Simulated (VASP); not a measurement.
Wanted: the native input for a VASP 6.6.1 run.

```
Task                   : single point
Functional             : PBE
Dispersion             : D3(BJ)
Potentials or basis    : VASP PAW PBE potentials, release 64 (Ag, I)
Cutoff                 : 520 eV
k mesh                 : 12 × 12 × 1
Occupations            : gaussian, width 0.1 eV
Spin                   : no spin polarisation
Dipole correction      : yes
Further INCAR settings : ALGO = Normal; EDIFF = 1e-06; NBANDS = 34
```

The structure of AgI2 lies in POSCAR:

```
AgI2
1.0
    3.8466080944     -0.0000003504      0.0000000000
   -1.9233037438      3.3312605033      0.0000000000
    0.0000000000      0.0000000000     46.4559527491
Ag I
2 4
Direct
    1.0000000000      0.0000000000      0.1897289400
    0.0000000000      1.0000000000      0.3481282833
    0.3333333333      0.6666666667      0.1470111161
    0.3333333333      0.6666666667      0.2321637600
    0.6666666667      0.3333333333      0.3056934632
    0.6666666667      0.3333333333      0.3908461071
```

The input as run:

INCAR

```
  PREC = Accurate
  ENCUT = 520
  EDIFF = 1E-6
  ISMEAR = 0
  SIGMA = 0.1
  LREAL = False
  LASPH = True
  NELM = 100
  ALGO = Normal
  ISIF = 2
  LWAVE = False
  LCHARG = False
  LDIPOL = True
  IDIPOL = 3
  DIPOL = 0.5 0.5 0.269
  GGA = PE
  IVDW = 12
  NBANDS = 34
```

KPOINTS

```
Automatic mesh
0
Gamma
  12 12 1
```

Potentials or basis: VASP PAW PBE potentials, release 64 (Ag, I).

Command:

```console
$ cat potpaw_PBE.64/Ag/POTCAR potpaw_PBE.64/I/POTCAR > POTCAR
$ mpirun -np 1 vasp_std > vasp.out
```

Results of the run:

```yaml
Largest_force: 0.024 eV/Å
Band_gap_on_the_k_mesh: zero (band 25 reaches -2.20 eV, above the bottom of band 26 at -2.76 eV)
Dispersion_energy_per_atom: -0.337 eV
```

Caveat: spin-orbit coupling is left out, which moves the levels of the heavy elements.

Wall time 15 min on 1 thread of Oxide Virtual Turin-like Processor (shared host), peak memory 0.78 GiB.
